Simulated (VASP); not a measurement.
SiGe: single point with PBE+D3(BJ)

The system is SiGe, a slab with vacuum.

```
Si Ge
1.0
     3.92065    0.00000    0.00000
    -1.96033    3.39538    0.00000
     0.00000    0.00000   18.67602
Si Ge
2 2
Direct
  0.33333 0.66667 0.27244
  0.00000 0.50000 0.50739
  0.66667 0.33333 0.24095
  0.33333 0.16667 0.47590
```

This cell differs from its parent crystal: layers slid over each other.

```yaml
Program: VASP 6.6.1
Task: single point
Functional: PBE
Dispersion: D3(BJ)
Potentials_or_basis: VASP PAW PBE potentials, release 64 (Si, Ge_d)
Cutoff: 410 eV
k_mesh: 9 × 9 × 1
Occupations: gaussian, width 0.1 eV
Spin: no spin polarisation
Dipole_correction: yes
Further_INCAR_settings: ALGO = Normal; EDIFF = 1e-06; NBANDS = 26; NELMDL = -8
```

```yaml
Largest_force: 0.132 eV/Å
Band_gap_on_the_k_mesh: 0.54 eV (least direct gap 0.59 eV)
Dispersion_energy_per_atom: -0.225 eV
```

Forces in eV/Å, atoms in the order of the input:
```
Si  -0.002 -0.001  0.132
Si  -0.014 -0.008 -0.029
Ge   0.019  0.011  0.023
Ge  -0.003 -0.001 -0.126
```

Levels at points of the mesh, in eV from the valence-band top:
| k point | band 15 | band 16 | band 17 | band 18 | band 19 | band 20 | band 21 | band 22 |
| --- | --- | --- | --- | --- | --- | --- | --- | --- |
| (0.00, 0.00, 0.00) | -0.53 | -0.51 | -0.48 | -0.47 | 1.56 | 1.58 | 2.44 | 3.73 |

Run time: 110 s on 1 thread of Intel(R) Xeon(R) 6975P-C (Granite Rapids), on a shared host, peak memory 0.35 GiB.

Caveat: the cell differs from its parent crystal (layers slid over each other).
